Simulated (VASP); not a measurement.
Write the native input for VASP 6.6.1 that does the following.

* Task: relaxation of cell and atoms
* Functional: PBE
* Potentials or basis: VASP PAW PBE potentials, release 64 (Si, Bi_d, Te)
* Cutoff: 500 eV
* k mesh: 3 × 3 × 3
* Occupations: gaussian, width 0.2 eV
* Spin: no spin polarisation
* Dipole correction: no
* Further INCAR settings: ALGO = Normal; EDIFF = 1e-07; IBRION = 2; EDIFFG = -0.08; NSW = 36; ISIF = 3

The structure of Si2BiTe5 lies in POSCAR:

```
Si2BiTe5
1.0
    3.3687384700      1.9449420600      6.9820880100
   -3.3687384700      1.9449420600      6.9820880100
    0.0000000000     -3.8898841200      6.9820880100
Si Bi Te
2 1 5
Direct
    0.7233964400      0.7233964400      0.7233964400
    0.2766035600      0.2766035600      0.2766035600
    0.0000000000      0.0000000000      0.0000000000
    0.5000000000      0.5000000000      0.0000000000
    0.0000000000      0.5000000000      0.5000000000
    0.5000000000      0.0000000000      0.5000000000
    0.8723222000      0.8723222000      0.8723222000
    0.1276778000      0.1276778000      0.1276778000
```

The cell was generated, and may not be a known phase.

These files were run (other wordings do the same):

INCAR

```
SYSTEM = Si2BiTe5
ALGO = Normal
EDIFF = 1E-7
EDIFFG = -0.08
ENCUT = 500
GGA = PE
GGA_COMPAT = .False.
IBRION = 2
ISIF = 3
ISMEAR = 0
LASPH = .True.
LCHARG = .False.
LREAL = .False.
LWAVE = .False.
NELM = 120
NELMIN = 4
NSW = 36
PREC = Accurate
SIGMA = 0.2
```

KPOINTS

```
k-points
0
Gamma
  3 3 3
  0 0 0
```

Potentials or basis: VASP PAW PBE potentials, release 64 (Si, Bi_d, Te).

The run is started by

```sh
$ cat potpaw_PBE.64/Si/POTCAR potpaw_PBE.64/Bi_d/POTCAR potpaw_PBE.64/Te/POTCAR > POTCAR
$ mpirun -np 1 vasp_std > vasp.out
```

It gave:

* Relaxed volume: 38.77 Å³/atom
* Relaxed cell: a = 8.373 Å, b = 8.373 Å, c = 8.373 Å, α = 49.32°, β = 49.32°, γ = 49.32°
* Space group after relaxing (to 0.1 Å): R-3m (No. 166)
* Energy gained by relaxing: 664.8 meV/atom
* Ionic steps: 22
* Pressure after relaxing: 0.0 GPa
* Largest force after relaxing: 0.042 eV/Å
* Band gap on the k mesh: zero (an odd number of electrons rules out a gap without spin polarisation)

Caveat: the k points lie up to 0.36 Å⁻¹ apart in the final cell, too coarse for converged energies and pressures of a metal; spin-orbit coupling is left out, which moves the levels of the heavy elements; an odd number of electrons without spin polarisation forces a metal; a magnetic or distorted state may lie lower; the relaxation stopped at a loose force limit of 0.08 eV/Å, so its end isn't a converged minimum.

Run time: 29 min on 1 thread of Intel Xeon 8259CL, with other jobs on the host, peak memory 0.56 GiB.
